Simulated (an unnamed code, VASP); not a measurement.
# AlN: VASP beside the unnamed code

```
Al N
1.0
    -3.13024    0.00000    0.00000
    -1.56512   -2.71087    0.00000
    -0.62605    0.00000   10.03596
Al N
4 4
Direct
  0.15241 0.33333 0.90461
  0.25241 0.33333 0.40461
  0.63574 0.66667 0.15461
  0.53574 0.66667 0.65461
  0.31426 0.33333 0.09539
  0.21426 0.33333 0.59539
  0.59759 0.66667 0.34539
  0.49759 0.66667 0.84539
```

Alike in both runs: task single point; functional PBE; k mesh 8 × 8 × 3; occupations gaussian, width 0.05 eV; no spin polarisation.

```csv
,VASP,unnamed code
version,VASP 6.6.1,unnamed code
potentials or method,"VASP PAW PBE potentials, release 64 (Al, N)","scalar-relativistic, plane waves, PAW"
plane-wave cutoff (eV),520,420
valence electrons in the cell,32,32
```

```csv
,VASP,unnamed code,unnamed code less VASP
gap on the k mesh at the Fermi level (eV),3.62,3.61,-0.008
least direct gap on the mesh (eV),3.62,3.61,-0.008
pressure (GPa),-0.8,-0.6,+0.27
"traceless stress, the component that is largest in VASP (GPa)",5.65,5.62,-0.027
rms of the force components (eV/Å),0.343,0.342,-0.0006
```

Atom by atom the forces differ by 0.002 eV/Å (rms over components). With one functional, cell and mesh, what is left measures potentials, basis and numerics.

Time and hardware:

|  | VASP | unnamed code |
| --- | --- | --- |
| wall time | not given | 3.7 s |
| run on | 1 core | 2 threads |
| processor | Intel Xeon 8259CL | Intel Xeon Platinum 8581C (Emerald Rapids) |
| launch command | `mpirun -np 1 vasp_std > vasp.out` | `dft run input.yaml --threads 2 --pin off --max-ram 5120MiB --backend cpu --events-out ev --progress --plain --runs-dir out` |

Each run was timed once on a shared host, so it is rough. A run may also have computed things that aren't shown. The unnamed code was a development build. These times show the scale of the cost.
